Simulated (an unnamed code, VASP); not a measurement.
Two plane-wave programs on K

```
K
1.0
    -1.68174    2.70541    2.70541
     2.70541   -1.68174    2.70541
     2.70541    2.70541   -1.68174
K
1
Direct
  0.00000 0.00000 0.00000
```

Alike in both runs: task single point; functional PBEsol; k mesh 14 × 14 × 14; occupations gaussian, width 0.15 eV; no spin polarisation.

|  | VASP | unnamed code |
| --- | --- | --- |
| version | VASP 6.6.1 | unnamed code |
| potentials or method | VASP PAW PBE potentials, release 64 (K_sv) | scalar-relativistic, plane waves, PAW |
| plane-wave cutoff (eV) | 520 | 420 |
| valence electrons in the cell | 9 | 9 |

```tsv
	VASP	unnamed code	unnamed code less VASP
gap on the k mesh at the Fermi level (eV)	none	none	-
pressure (GPa)	0.2	0.2	+0.01
traceless stress, the component that is largest in VASP (GPa)	-0.16	-0.16	0.000
```

VASP's potentials were made for PBE, not for PBEsol. A gap of «none» marks a metal or a gap that the smearing closes. With one functional, cell and mesh, what is left measures potentials, basis and numerics.

Run times:

|  | VASP | unnamed code |
| --- | --- | --- |
| wall time | not given | 7.5 s |
| run on | 1 core | 1 thread |
| processor | Intel Xeon Platinum 8375C (Ice Lake) | Arm Neoverse V2 |
| launch command | `mpirun -np 1 vasp_std > vasp.out` | `dft run input.yaml --threads 1 --pin off --max-ram 2560MiB --backend cpu --events-out ev --progress --plain --runs-dir out` |

Each time is that of a single run on a shared host, so it is rough. A time includes anything else that the run computed. The unnamed code was a development build. These times show the scale of the cost.
